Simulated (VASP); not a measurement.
A run of VASP 6.6.1 is set up as follows.

Contents of INCAR:

```
ALGO = Normal
DIPOL = 0.5 0.5 0.500
EDIFF = 1E-7
ENCUT = 520
GGA = PE
IDIPOL = 3
ISIF = 2
ISMEAR = -1
ISPIN = 2
LASPH = True
LCHARG = True
LDIPOL = True
LELF = True
LMAXMIX = 4
LORBIT = 11
LREAL = False
LVACPOTAV = True
LVHAR = True
LWAVE = False
MAGMOM = 1.7 1.7 1.7
NBANDS = 24
NELM = 150
PREC = Accurate
SIGMA = 0.1
```

KPOINTS

```
k-points
0
Gamma
  15 15 1
```

File POSCAR:

```
Co
1.0
    2.4930397743      0.0000000000      0.0000000000
   -1.2465198872      2.1590357772      0.0000000000
    0.0000000000      0.0000000000     20.0369000000
Co
3
Direct
    0.0000000000      0.0000000000      0.4011060020
    0.3333333333      0.6666666667      0.4999999042
    0.0000000000      0.0000000000      0.5988940938
```

Potentials or basis: VASP PAW PBE potentials, release 64 (Co).

The run is started by

```console
$ cat potpaw_PBE.64/Co/POTCAR > POTCAR
$ mpirun -np 1 vasp_std > vasp.out
```

Question: Estimate the site moments.

Answer: Co +1.73, +1.68 (each value once) μB.

Question: Predict the net moment.

Answer: 5.07 μB per cell.

Question: Estimate the largest force.

Answer: 0.026 eV/Å.

Forces on the atoms (eV/Å):
```
Co   0.000  0.000  0.026
Co   0.000  0.000  0.000
Co   0.000  0.000 -0.026
```

Timing: the PBE single point behind this (3 atoms in its input) took 2.6 min (wall time) on one MPI rank of Intel Xeon 6975P-C (Granite Rapids). The host was shared with other jobs, which can slow a run.
